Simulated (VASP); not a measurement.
Set up this calculation in VASP 6.6.1, as the native input.

```
Task                   : single point
Functional             : PBE
Dispersion             : D3(BJ)
Potentials or basis    : VASP PAW PBE potentials, release 64 (S, Hf_pv)
Cutoff                 : 400 eV
k mesh                 : 12 × 12 × 1
Occupations            : gaussian, width 0.04 eV
Spin                   : no spin polarisation
Dipole correction      : yes
Further INCAR settings : ALGO = Normal; EDIFF = 1e-06; NBANDS = 18; NELMDL = -8
```

The structure of HfS2 lies in POSCAR:

```
HfS2
1.0
    3.6178544114      0.0000000000      0.0000000000
   -1.8089272057      3.1331538274      0.0000000000
    0.0000000000      0.0000000000     25.5061925756
S Hf
2 1
Direct
    0.6666666667      0.3333333333      0.5919626325
    1.0000000000      0.0000000000      0.7072841674
    0.3333333333      0.6666666667      0.6510097965
```

One way to write it, as run:

INCAR

```
SYSTEM = HfS2
PREC = Accurate ; ENCUT = 400
EDIFF = 1E-6 ; ISMEAR = 0
SIGMA = 0.04 ; LREAL = .FALSE.
LASPH = .TRUE. ; NELM = 120
ALGO = Normal ; ISIF = 2
LWAVE = .FALSE. ; LCHARG = .FALSE.
LDIPOL = .TRUE. ; IDIPOL = 3
DIPOL = 0.5 0.5 0.650 ; GGA = PE
IVDW = 12 ; NBANDS = 18
GGA_COMPAT = .FALSE. ; NELMDL = -8
```

KPOINTS

```
regular mesh
0
G
  12 12 1
  0 0 0
```

Potentials or basis: VASP PAW PBE potentials, release 64 (S, Hf_pv).

Run with:

```bash
$ cat potpaw_PBE.64/S/POTCAR potpaw_PBE.64/Hf_pv/POTCAR > POTCAR
$ mpirun -np 1 vasp_std > vasp.out
```

It gave:

```yaml
Largest_force: 0.625 eV/Å
Band_gap_on_the_k_mesh: 1.17 eV (least direct gap 2.06 eV)
Dispersion_energy_per_atom: -0.228 eV
```

Caveat: spin-orbit coupling is left out, which moves the levels of the heavy elements.

It took 95 s on 1 thread of AMD EPYC 7R13 Processor (Zen 3), on a shared host, peak memory 0.27 GiB.
